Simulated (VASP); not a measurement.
# Mg2BeS3 (Cm) in VASP: a series of runs, part 3 of 3

VASP 6.6.1. The steps go on from the part before.

## (4) Single point, r2SCAN+rVV10

This run uses another cell than the first one, of 18.78 Å³/atom.

File POSCAR:

```
Mg2BeS3
1.0
    6.3221340609     -1.7272897743      1.4413366886
    6.3221340609      1.7272897743      1.4413366886
   -4.6390001905      0.0000000000      4.1006312887
Mg Be S
2 1 3
Direct
    0.5848667529      0.5848667529      0.8581048860
    0.4337225668      0.4337225668      0.1448575172
    0.1539996051      0.1539996051      0.5532872491
    0.9730224203      0.9730224203      0.4921499449
    0.7563770071      0.7563770071      0.7892460159
    0.0980116576      0.0980116576      0.1623543869
```

File INCAR.step1:

```
PREC = Accurate
ENCUT = 660
ISMEAR = -1
SIGMA = 0.03
LREAL = F
LASPH = T
NELM = 120
NBANDS = 21
GGA = PE
ALGO = Normal
EDIFF = 1E-5
LWAVE = T
LCHARG = F
GGA_COMPAT = F
```

File INCAR.step2:

```
PREC = Accurate
ENCUT = 660
EDIFF = 1E-6
ISMEAR = -1
SIGMA = 0.03
LREAL = F
LASPH = T
NELM = 120
ALGO = Normal
ISIF = 2
LWAVE = F
LCHARG = F
METAGGA = R2SCAN
LMIXTAU = T
LUSE_VDW = T
IVDW_NL = 2
BPARAM = 11.95
CPARAM = 0.0093
NBANDS = 21
ISTART = 1
GGA_COMPAT = F
```

File KPOINTS:

```
Automatic mesh
0
Gamma
  8 8 6
```

Potentials or basis: VASP PAW PBE potentials, release 64 (Mg, Be, S).

On the command line:

```sh
cat potpaw_PBE.64/Mg/POTCAR potpaw_PBE.64/Be/POTCAR potpaw_PBE.64/S/POTCAR > POTCAR
cp INCAR.step1 INCAR
mpirun -np 1 vasp_std > vasp.out
cp INCAR.step2 INCAR
mpirun -np 1 vasp_std > vasp.out
```

OUTCAR:

```text
PREC = Accurate
   ENCUT = 660
   EDIFF = 1E-6
   ISMEAR = -1
   LREAL = F
   LASPH = T
   NELM = 120
   ISIF = 2
   METAGGA = R2SCAN
   IVDW_NL = 2
   BPARAM = 11.95
   ISTART = 1

 ion  position               nearest neighbor table
   1  0.585  0.585  0.858-   6 2.49   6 2.49   5 2.50   4 2.53   4 2.53   2 3.32   2 3.64
   2  0.434  0.434  0.145-   4 2.57   4 2.57   5 2.69   5 2.69   6 2.70   6 2.70   3 3.02   3 3.02
                             1 3.32   1 3.64
   3  0.154  0.154  0.553-   6 2.08   4 2.15   5 2.15   5 2.15   2 3.02   2 3.02
   4  0.973  0.973  0.492-   3 2.15   1 2.53   1 2.53   2 2.57   2 2.57
   5  0.756  0.756  0.789-   3 2.15   3 2.15   1 2.50   2 2.69   2 2.69
   6  0.098  0.098  0.162-   3 2.08   1 2.49   1 2.49   2 2.70   2 2.70

  Warning from LATTYP: Got some problem with cell dimensions!
  Tried to take original basis but could not verify dimensions!
  LATTYP: Found a base centered monoclinic cell.
 ALAT       =    11.5838419684
 B/A-ratio  =     0.2982239880
 C/A-ratio  =     0.5345002842
 COS(beta)  =    -0.4159806354

  Lattice vectors:

 A1 = (  -1.6831338704,   1.7272897743,  -5.5419679773)
 A2 = (  -1.6831338704,  -1.7272897743,  -5.5419679773)
 A3 = (  -4.6390001905,   0.0000000000,   4.1006312887)

Analysis of symmetry for initial positions (statically):
=====================================================================
 Subroutine PRICEL returns:
 Original cell was already a primitive cell.

 Routine SETGRP: Setting up the symmetry group for a
 base centered monoclinic supercell.

 Subroutine GETGRP returns: Found  2 space group operations
 (whereof  2 operations were pure point group operations)
 out of a pool of  4 trial point group operations.

The static configuration has the point symmetry C_1h.

Analysis of symmetry for dynamics (positions and initial velocities):
=====================================================================
 Subroutine PRICEL returns:
 Original cell was already a primitive cell.

 Routine SETGRP: Setting up the symmetry group for a
[... 131 lines left out ...]
   IALGO  =     38    algorithm
   IMIX   =      4    mixing-type and parameters
     AMIX     =   0.40;   BMIX     =  1.00
     AMIX_MAG =   1.60;   BMIX_MAG =  1.00
  volume/ion in A,a.u.               =      18.78       126.71
  Fermi-wavevector in a.u.,A,eV,Ry     =   0.977744  1.847668 13.006935  0.955983
  Thomas-Fermi vector in A             =   2.108465
   LORBIT       =      0    0 simple, 1 ext, 2 COOP (PROOUT), +10 PAW based schemes
   METAGGA = R2SCAN    functional components
   LHFCALC =     F    Hartree Fock is set to
   AEXX    =    0.0000 exact exchange contribution
   IVDW_NL    =     2    kernel type
   BPARAM     =11.9500
   IVDW    =     0    specifies the selected vdW correction
   LEPSILON=     F    determine dielectric tensor
   LRPA    =     F    only Hartree local field effects (RPA)
 non-spin polarized calculation
  energy-cutoff  :      660.00
  volume of cell :      112.66
 maximum number of plane-waves:      4362
   NGX = 29   NGY = 29   NGZ = 25

 number of electron      24.0000000 magnetization

 Free energy of the ion-electron system (eV)
  ---------------------------------------------------
  ext. energy  EPLUGINS =         0.00000000
  ---------------------------------------------------
  free energy    TOTEN  =       -43.75799876 eV

  energy without entropy =      -43.75799876  energy(sigma->0) =      -43.75799876

 E-fermi :   3.3054     XC(G=0):  -9.4197

 val. band max:        2.6856560604   @ k =   0.5000   0.5000   0.0000
 cond. band min:       5.8545293920   @ k =  -0.3750   0.1250   0.1667
 fundamental gap:      3.1688733316
 Fermi energy:         3.3054076411

 k-point     1 :       0.0000    0.0000    0.0000
  band No.  band energies     occupation
      1     -10.9318      2.00000
      2      -9.5657      2.00000
      3      -9.2132      2.00000
      4      -2.3476      2.00000
      5      -1.9997      2.00000
      6      -0.4240      2.00000
[... 565 lines left out ...]
     20      11.0464      0.00000
     21      11.6395      0.00000

 [... further k-points ...]
[... 5 lines left out ...]
  --------------------------------------------------------------------------------------
  -------------------------------------------------------------------------------------
  Total       -0.0890617     -0.1657766     -0.0918105      0.0000000      0.0000000      0.0133664
  in kB       -1.2666038     -2.3576157     -1.3056967      0.0000000      0.0000000      0.1900920
  external PRESSURE =      -1.6433054 kB  Pullay stress =       0.0000000 kB

 VOLUME and BASIS-vectors are now :
 -----------------------------------------------------------------------------
  energy-cutoff  :      660.00
  volume of cell :      112.66
      direct lattice vectors                 reciprocal lattice vectors
     6.322134061 -1.727289774  1.441336689     0.062871707 -0.289470827  0.071126088
     6.322134061  1.727289774  1.441336689     0.062871707  0.289470827  0.071126088
    -4.639000191  0.000000000  4.100631289    -0.044197730  0.000000000  0.193864472

 POSITION                                       TOTAL-FORCE (eV/Angst)
 -----------------------------------------------------------------------------------
      3.41446      0.00000      5.20475         0.006441      0.000000      0.003804
      4.81211      0.00000      1.84429         0.001517      0.000000      0.001463
     -0.61949      0.00000      2.71276         0.008284      0.000000      0.004845
     10.02007      0.00000      4.82303        -0.020681      0.000000     -0.009480
      5.90252      0.00000      5.41679        -0.002465      0.000000      0.040478
      0.48612      0.00000      0.94829         0.006904      0.000000     -0.041111
 -----------------------------------------------------------------------------------
    total drift:                                0.000587      0.000000      0.000689

  FREE ENERGIE OF THE ION-ELECTRON SYSTEM (eV)
  ---------------------------------------------------
  free  energy   TOTEN  =       -43.7579987631 eV

  energy  without entropy=      -43.7579987631  energy(sigma->0) =      -43.75799876
```

OUTCAR.step1:

```text
PREC = Accurate
   ENCUT = 660
   ISMEAR = -1
   LREAL = F
   LASPH = T
[... 816 lines left out ...]
     -0.61949      0.00000      2.71276        -0.044941      0.000000      0.001956
     10.02007      0.00000      4.82303        -0.013960      0.000000     -0.026522
      5.90252      0.00000      5.41679         0.015408      0.000000     -0.029139
      0.48612      0.00000      0.94829        -0.031286      0.000000      0.006136
 -----------------------------------------------------------------------------------
    total drift:                                0.000648     -0.000000      0.000407

  FREE ENERGIE OF THE ION-ELECTRON SYSTEM (eV)
  ---------------------------------------------------
  free  energy   TOTEN  =       -25.7990890609 eV

  energy  without entropy=      -25.7990890608  energy(sigma->0) =      -25.79908906
```

Wall time 63 min (1 thread of Oxide Virtual Turin-like, shared host); peak memory 1.2 GiB.

What came out:

| Quantity | Value |
| --- | --- |
| Free energy | -43.7580 eV |
| Pressure | -0.2 GPa |
| Largest force | 0.042 eV/Å |
| Band gap on the k mesh | 3.17 eV (least direct gap 3.70 eV) |

Forces on the atoms (eV/Å):
```
Mg   0.006  0.000  0.004
Mg   0.002  0.000  0.001
Be   0.008  0.000  0.005
S   -0.021  0.000 -0.009
S   -0.002  0.000  0.040
S    0.007  0.000 -0.041
```

Caveat: the PAW data sets were made with another functional, which shifts forces and pressure a little. A k mesh can miss the band edges.

## (5) Summary

| task | level | cell | k mesh | cutoff (eV) | gap on the mesh (eV) | pressure (GPa) | largest force (eV/Å) |
| --- | --- | --- | --- | --- | --- | --- | --- |
| single point | PBEsol | a = 6.857, b = 6.857, c = 6.213 Å, angles 125.3, 125.3, 29.1°, 6 atoms, atomic positions A | 6 × 6 × 4 | 600 | 2.56 | 0.0 | 0.02 |
| relaxation of cell and atoms | PBEsol | relaxed from a = 5.769, b = 5.769, c = 7.373 Å, angles 129.4, 129.4, 45.8°, 6 atoms, atomic positions B | 6 × 6 × 4 | 600 | 2.57 | 0.0 | - |
| single point | r2SCAN+rVV10 | a = 6.710, b = 6.710, c = 6.192 Å, angles 124.3, 124.3, 29.8°, 6 atoms, atomic positions C | 8 × 8 × 6 | 660 | 3.17 | -0.2 | 0.04 |

Alike in all rows: potentials or basis VASP PAW PBE potentials, release 64 (Mg, Be, S); no spin polarisation; smearing fermi-dirac 0.03 eV.

Caveats: the PAW data sets were made with another functional, which shifts forces and pressure a little; a cell axis changed by over 15 % at a fixed basis, so the end point is rough (at least some runs).

Total energies depend on the potentials used, so only differences within one code and one set of settings carry meaning.
